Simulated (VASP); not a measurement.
# PbS (Pm-3m) in VASP: notebook, part 3 of 3

VASP 6.6.1. The steps go on from the part before.

### 5 Elastic constants, LDA

Input file INCAR:

```
ALGO = Normal
EDIFF = 1E-8
ENCUT = 600
IBRION = 6
ISIF = 3
ISMEAR = -1
LASPH = True
LCHARG = False
LREAL = False
LWAVE = False
NELM = 80
NFREE = 2
NSW = 1
POTIM = 0.015
PREC = Accurate
SIGMA = 0.05
```

Input file KPOINTS:

```
k-points
0
Gamma
  5 5 5
```

Input file POSCAR:

```
PbS
1.0
    3.6536590000      0.0000000000      0.0000000000
    0.0000000000      3.6536590000      0.0000000000
    0.0000000000      0.0000000000      3.6536590000
Pb S
1 1
Direct
    0.0000000000      0.0000000000      0.0000000000
    0.5000000000      0.5000000000      0.5000000000
```

Potentials or basis: VASP PAW LDA potentials, release 64 (Pb_d, S).

The run is started by

```bash
$ cat potpaw_LDA.64/Pb_d/POTCAR potpaw_LDA.64/S/POTCAR > POTCAR
$ mpirun -np 1 vasp_std > vasp.out
```

OUTCAR:

```text
EDIFF = 1E-8
   ENCUT = 600
   IBRION = 6
   ISIF = 3
   ISMEAR = -1
   LASPH = True
   LREAL = False
   NELM = 80
   NFREE = 2
   NSW = 1
   POTIM = 0.015
   PREC = Accurate

 ion  position               nearest neighbor table
   1  0.000  0.000  0.000-   2 3.16   2 3.16   2 3.16   2 3.16   2 3.16   2 3.16   2 3.16   2 3.16

   2  0.500  0.500  0.500-   1 3.16   1 3.16   1 3.16   1 3.16   1 3.16   1 3.16   1 3.16   1 3.16

  LATTYP: Found a simple cubic cell.
 ALAT       =     3.6536590000

  Lattice vectors:

 A1 = (   3.6536590000,   0.0000000000,   0.0000000000)
 A2 = (   0.0000000000,   3.6536590000,   0.0000000000)
 A3 = (   0.0000000000,   0.0000000000,   3.6536590000)

Analysis of symmetry for initial positions (statically):
=====================================================================
 Subroutine PRICEL returns:
 Original cell was already a primitive cell.

 Routine SETGRP: Setting up the symmetry group for a
 simple cubic supercell.

 Subroutine GETGRP returns: Found 48 space group operations
 (whereof 48 operations were pure point group operations)
 out of a pool of 48 trial point group operations.

The static configuration has the point symmetry O_h .

Analysis of symmetry for dynamics (positions and initial velocities):
=====================================================================
 Subroutine PRICEL returns:
 Original cell was already a primitive cell.

 Routine SETGRP: Setting up the symmetry group for a
 simple cubic supercell.

 Subroutine GETGRP returns: Found 48 space group operations
 (whereof 48 operations were pure point group operations)
 out of a pool of 48 trial point group operations.

The dynamic configuration has the point symmetry O_h .

 Subroutine INISYM returns: Found 48 space group operations
 (whereof 48 operations are pure point group operations),
 and found     1 'primitive' translations

----------------------------------------------------------------------------------------

                                     Primitive cell

  volume of cell :      48.7735

  direct lattice vectors                    reciprocal lattice vectors
     3.653659000  0.000000000  0.000000000     0.273698230  0.000000000  0.000000000
     0.000000000  3.653659000  0.000000000     0.000000000  0.273698230  0.000000000
     0.000000000  0.000000000  3.653659000     0.000000000  0.000000000  0.273698230

  length of vectors
[... 121 lines left out ...]
  Direction    XX          YY          ZZ          XY          YZ          ZX
  --------------------------------------------------------------------------------------
  -------------------------------------------------------------------------------------
  Total       -1.4713696     -1.4713696     -1.4713696      0.0000000     -0.0000000      0.0000000
  in kB      -48.3335104    -48.3335104    -48.3335104      0.0000000     -0.0000000      0.0000000
  external PRESSURE =     -48.3335104 kB  Pullay stress =       0.0000000 kB
[... 89 lines left out ...]
  FREE ENERGIE OF THE ION-ELECTRON SYSTEM (eV)
  ---------------------------------------------------
  free  energy   TOTEN  =        -9.5115607299 eV

  energy  without entropy=       -9.5075134913  energy(sigma->0) =       -9.50953711

[... ionic steps 4 to 14 ...]

--------------------------------------- Ionic step       15  -------------------------------------------

 number of electron      20.0000000 magnetization

------------------------ aborting loop because EDIFF is reached ----------------------------------------
[... 67 lines left out ...]
--------------------------------------- Ionic step       17  -------------------------------------------

 number of electron      19.9999997 magnetization

 Free energy of the ion-electron system (eV)
  ---------------------------------------------------
  ext. energy  EPLUGINS =         0.00000000
  ---------------------------------------------------
  free energy    TOTEN  =        -9.49339894 eV

  energy without entropy =       -9.49064431  energy(sigma->0) =       -9.49202163

 E-fermi :   5.9470     XC(G=0): -10.4770

 val. band max:        5.7920827565   @ k =   0.2000   0.2000   0.2000
 cond. band min:       6.1326592157   @ k =   0.4000   0.4000   0.4000
 fundamental gap:      0.3405764592
 Fermi energy:         5.9469845649

 k-point     1 :       0.0000    0.0000    0.0000
  band No.  band energies     occupation
      1     -10.9635      2.00000
      2     -10.9635      2.00000
      3     -10.7515      2.00000
      4     -10.7515      2.00000
      5     -10.7514      2.00000
      6      -7.2013      2.00000
      7      -0.8613      2.00000
      8       4.3132      2.00000
      9       4.3132      2.00000
     10       4.3139      2.00000
     11      11.3049      0.00000
     12      11.3105      0.00000
     13      12.2960      0.00000
     14      12.2962      0.00000
[... 316 lines left out ...]
  FREE ENERGIE OF THE ION-ELECTRON SYSTEM (eV)
  ---------------------------------------------------
  free  energy   TOTEN  =        -9.4933989397 eV

  energy  without entropy=       -9.4906443137  energy(sigma->0) =       -9.49202163

 INTERNAL STRAIN TENSORS FROM STRAINED CELLS
 ============================================

 INTERNAL STRAIN TENSOR FOR ION    1 for displacements in x,y,z  (eV/Angst):
          X           Y           Z          XY          YZ          ZX
  --------------------------------------------------------------------------------
  x     0.00000     0.00000     0.00000     0.00000     0.00000     0.00000
  y     0.00000     0.00000     0.00000     0.00000     0.00000     0.00000
  z     0.00000     0.00000     0.00000     0.00000     0.00000     0.00000

 INTERNAL STRAIN TENSORS FROM DISPLACED ATOMS
 ============================================

 INTERNAL STRAIN TENSOR FOR ION    1 for displacements in x,y,z  (eV/Angst):
          X           Y           Z          XY          YZ          ZX
  --------------------------------------------------------------------------------
  x     0.00000     0.00000     0.00000     0.00000     0.00000     0.00000
  y     0.00000     0.00000     0.00000     0.00000     0.00000     0.00000
  z     0.00000     0.00000     0.00000     0.00000     0.00000     0.00000

 INTERNAL STRAIN TENSOR FOR ION    2 for displacements in x,y,z  (eV/Angst):
          X           Y           Z          XY          YZ          ZX
  --------------------------------------------------------------------------------
  x     0.00000     0.00000     0.00000     0.00000     0.00000     0.00000
  y     0.00000     0.00000     0.00000     0.00000     0.00000     0.00000
  z     0.00000     0.00000     0.00000     0.00000     0.00000     0.00000

 Eigenvectors and eigenvalues of the dynamical matrix
 ----------------------------------------------------

   1 f  =    0.003557 THz     0.022348 2PiTHz    0.118641 cm-1     0.014710 meV
             X         Y         Z           dx          dy          dz
      0.000000  0.000000  0.000000    -0.081790    0.926627    0.000000
      1.826830  1.826830  1.826830    -0.032267    0.365557    0.000000
[... 21 lines left out ...]
   6 f/i=    3.702805 THz    23.265412 2PiTHz  123.512290 cm-1    15.313565 meV
             X         Y         Z           dx          dy          dz
      0.000000  0.000000  0.000000     0.366979    0.000000    0.000000
      1.826830  1.826830  1.826830    -0.930229   -0.000000    0.000000

--------------------------------------------------------------------------------------------------------

 ELASTIC MODULI CONTR FROM IONIC RELAXATION (kBar)
 Direction    XX          YY          ZZ          XY          YZ          ZX
 --------------------------------------------------------------------------------
 XX           0.0000      0.0000      0.0000      0.0000      0.0000      0.0000
 YY           0.0000      0.0000      0.0000      0.0000      0.0000      0.0000
 ZZ           0.0000      0.0000      0.0000      0.0000      0.0000      0.0000
 XY           0.0000      0.0000      0.0000      0.0000      0.0000      0.0000
 YZ           0.0000      0.0000      0.0000      0.0000      0.0000      0.0000
 ZX           0.0000      0.0000      0.0000      0.0000      0.0000      0.0000
 --------------------------------------------------------------------------------

 TOTAL ELASTIC MODULI (kBar)
 Direction    XX          YY          ZZ          XY          YZ          ZX
 --------------------------------------------------------------------------------
 XX        1126.2165    239.2156    239.2156      0.0000     -0.0000     -0.0000
 YY         239.2156   1126.2165    239.2156     -0.0000      0.0000      0.0000
 ZZ         239.2156    239.2156   1126.2165     -0.0000     -0.0000      0.0000
 XY           0.0000     -0.0000     -0.0000     21.5440      0.0000      0.0000
 YZ          -0.0000      0.0000     -0.0000      0.0000     21.5440      0.0000
 ZX          -0.0000      0.0000      0.0000      0.0000      0.0000     21.5440
 --------------------------------------------------------------------------------
```

OSZICAR:

```text
N       E                     dE             d eps       ncg     rms          rms(c)
DAV:   1     0.155777518463E+03    0.15578E+03   -0.10444E+04   280   0.168E+03
DAV:   2     0.203087074591E+01   -0.15375E+03   -0.15056E+03   298   0.368E+02
DAV:   3    -0.981450187670E+01   -0.11845E+02   -0.11449E+02   358   0.103E+02
[... 195 lines left out ...]
DAV:   5    -0.949339960988E+01   -0.11337E-05   -0.41176E-05   546   0.397E-02    0.120E-02
DAV:   6    -0.949339925968E+01    0.35020E-06   -0.18005E-06   618   0.101E-02    0.561E-03
DAV:   7    -0.949339892755E+01    0.33212E-06   -0.16157E-06   564   0.638E-03    0.102E-03
DAV:   8    -0.949339893910E+01   -0.11550E-07   -0.21798E-07   540   0.291E-03    0.552E-04
DAV:   9    -0.949339893966E+01   -0.55297E-09   -0.12069E-08   474   0.741E-04
  17 F= -.94933989E+01 E0= -.94920216E+01  d E =-.275463E-02
```

Wall time 3.4 min (1 thread of Intel Xeon Platinum 8488C (Sapphire Rapids), shared host); peak memory 0.19 GiB.

What came out:

```yaml
Elastic_constants_C11_C12_C44: 108, 19, 2 GPa
Voigt_bulk_modulus: 49 GPa
Highest_phonon_frequency_at_Γ_LO-TO_splitting_left_out: 0 cm⁻¹
Most_unstable_mode: 124i cm⁻¹
```

Phonon frequencies in cm⁻¹ (negative: imaginary):
| q point | frequencies |
| --- | --- |
| (0.000, 0.000, 0.000) | -124 -124 -124 0 0 0 |

Elastic tensor in Voigt notation (GPa, in the Cartesian axes of the cell as first typed):
```
108  19  19   0   0   0
 19 108  19   0   0   0
 19  19 108   0   0   0
  0   0   0   2   0   0
  0   0   0   0   2   0
  0   0   0   0   0   2
```

Clamped-ion elastic tensor (GPa):
```
108  19  19   0   0   0
 19 108  19   0   0   0
 19  19 108   0   0   0
  0   0   0   2   0   0
  0   0   0   0   2   0
  0   0   0   0   0   2
```

On the elastic constants: the cell is under a tension of 4.8 GPa (a pressure of −4.8 GPa), the mean of the first three numbers on OUTCAR's first "in kB" line. By convention, VASP's IBRION = 6 tables give the curvature of the energy in logarithmic strain, while the moduli and stability follow from the slopes of stress against strain. In a stressed cell the two differ by the pressure in the nine constants of the upper-left block (C11, C12, …, C33). So 4.8 GPa was taken from those nine, and the others, such as C44, are unchanged. That makes C11 108 GPa in place of 113, and the Voigt bulk modulus 49 GPa in place of 53. The table in the OUTCAR excerpt is as VASP printed it.

Caveat: the cell is under stress, which shifts elastic constants; some modes are imaginary; spin-orbit coupling is left out, which moves the levels of the heavy elements.
